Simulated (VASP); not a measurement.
System: Al16CN16 (a cell with a defect).

```
Al N C
1.0
     6.25951    0.00000    0.00000
    -3.12976    5.42090    0.00000
     0.00000    0.00000   10.03481
Al N C
16 16 1
Direct
  0.28967 0.15775 0.25411
  0.17198 0.32514 0.49981
  0.33320 0.15899 0.75022
  0.17962 0.35259 0.99367
  0.33995 0.68846 0.24956
  0.17070 0.81314 0.50601
  0.34410 0.66681 0.74906
  0.16917 0.83938 0.99876
  0.85343 0.22950 0.22317
  0.65361 0.28990 0.50408
  0.83659 0.15989 0.75167
  0.66284 0.34799 0.99932
  0.84327 0.67584 0.26947
  0.67345 0.79406 0.49540
  0.83648 0.65693 0.74719
  0.68078 0.85311 0.99989
  0.32629 0.14748 0.44407
  0.18517 0.37119 0.17868
  0.33170 0.17365 0.93822
  0.16993 0.32824 0.68880
  0.34009 0.65651 0.43941
  0.16219 0.83384 0.18658
  0.34799 0.68594 0.93761
  0.17341 0.82559 0.69361
  0.83379 0.14776 0.42598
  0.65046 0.35653 0.18993
  0.84030 0.18624 0.94085
  0.66552 0.31518 0.69323
  0.84028 0.61294 0.45840
  0.66754 0.88035 0.18995
  0.83551 0.67884 0.93739
  0.67634 0.82695 0.68609
  0.84988 0.96658 0.32713
```

Base run:

```yaml
Program: VASP 6.6.1
Functional: HSE06
Potentials_or_basis: VASP PAW PBE potentials, release 64 (Al, N, C)
Cutoff: 520 eV
k_mesh: 1 × 1 × 1, shifted
Occupations: fermi-dirac, width 0.01 eV
Spin: no spin polarisation
```

Its results: band gap on the k mesh 4.24 eV; pressure -2.5 GPa; largest force 0.208 eV/Å.

Task: The run is repeated on the same cell with these changes: functional from HSE06 to PBE; k mesh from 1 × 1 × 1, shifted to 2 × 2 × 2, shifted. What comes out?

Result: Band gap on the k mesh 2.57 eV; pressure 3.7 GPa; largest force 0.381 eV/Å.

Several settings changed at once.

Caveats: the PAW data sets were made with another functional, which shifts forces and pressure a little (at least some runs).

A k mesh can miss the band edges.

Wall time of the runs with 33 atoms in the input: PBE single point, 4.4 min on one MPI rank of Intel Xeon Platinum 8488C (Sapphire Rapids); HSE06 single point, 10 min on one MPI rank of Intel Xeon 8259CL. Launch command: `mpirun -np 1 vasp_std > vasp.out`. This isn't a like-for-like benchmark. The hosts were shared, so the times are rough.
